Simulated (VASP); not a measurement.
Write the native input for VASP 6.6.1 that does the following.

```yaml
Task: single point
Functional: revPBE
Potentials_or_basis: VASP PAW PBE potentials, release 64 (Fe)
Cutoff: 600 eV
k_mesh: 16 × 16 × 9
Occupations: fermi-dirac, width 0.1 eV
Spin: no spin polarisation
Dipole_correction: no
Further_INCAR_settings: ALGO = Normal; EDIFF = 1e-06; NBANDS = 15
```

The structure of Fe lies in POSCAR:

```
Fe
1.0
    2.5382653927      0.0000000000      0.0000000000
   -1.2691326964      2.1982023116      0.0000000000
    0.0000000000      0.0000000000      4.0142346706
Fe
2
Direct
    0.3333333333      0.6666666667      0.2500000000
    0.6666666667      0.3333333333      0.7500000000
```

This isn't the form of Fe at room conditions, which is bcc.

The input as run:

INCAR

```
ALGO = Normal
EDIFF = 1E-6
ENCUT = 600
GGA = RE
GGA_COMPAT = F
ISIF = 2
ISMEAR = -1
LASPH = T
LCHARG = F
LREAL = F
LWAVE = F
NBANDS = 15
NELM = 120
PREC = Accurate
SIGMA = 0.1
```

KPOINTS

```
k-points
0
Gamma
  16 16 9
```

Potentials or basis: VASP PAW PBE potentials, release 64 (Fe).

Run with:

```bash
$ cat potpaw_PBE.64/Fe/POTCAR > POTCAR
$ mpirun -np 1 vasp_std > vasp.out
```

Results of the run:

The pressure is -17.9 GPa and the band gap on the k mesh is zero (bands 8 and 9 overlap by 1.62 eV).

Caveat: the cell stands under tension; the PAW data sets were made with another functional, which shifts forces and pressure a little; the run has no spin polarisation.

Run time: 26 s on 1 thread of Intel(R) Xeon(R) Platinum 8559C (Emerald Rapids), with other jobs on the host, peak memory 0.17 GiB.
